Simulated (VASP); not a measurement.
# P: single point with BLYP

Crystal: P.

```
P
1.0
     4.80235    0.00000    0.00000
    -2.40117    4.15896    0.00000
     0.00000    0.00000    2.58523
P
3
Direct
  0.00000 0.00000 0.00000
  0.33333 0.66667 0.50000
  0.66667 0.33333 0.50000
```

This isn't the form of P at room conditions, which is orthorhombic.

* Program: VASP 6.6.1
* Task: single point
* Functional: BLYP
* Potentials or basis: VASP PAW PBE potentials, release 64 (P)
* Cutoff: 520 eV
* k mesh: 9 × 9 × 14
* Occupations: fermi-dirac, width 0.1 eV
* Spin: no spin polarisation

```
Pressure               : -2.5 GPa
Band gap on the k mesh : zero (an odd number of electrons rules out a gap without spin polarisation)
```

Stress tensor (GPa, compression positive):
```
-2.18  0.00  0.00
 0.00 -2.18  0.00
 0.00  0.00 -3.07
```

Levels at points of the mesh, in eV from the Fermi level:
```csv
k point,band 4,band 5,band 6,band 7,band 8,band 9,band 10,band 11,band 12,band 13
"(0.00, 0.00, 0.00)",-4.65,-4.65,-4.45,-4.45,4.19,4.40,4.40,7.11,7.15,7.95
"(0.00, 0.00, 0.50)",-4.17,-3.65,-3.22,-1.75,-1.75,-0.17,-0.17,0.82,0.82,4.05
```

Run time: 33 s on 1 thread of Intel Xeon 8481C, on a shared host, peak memory 0.19 GiB.

Caveat: the PAW data sets were made with another functional, which shifts forces and pressure a little; an odd number of electrons without spin polarisation forces a metal; a magnetic or distorted state may lie lower.
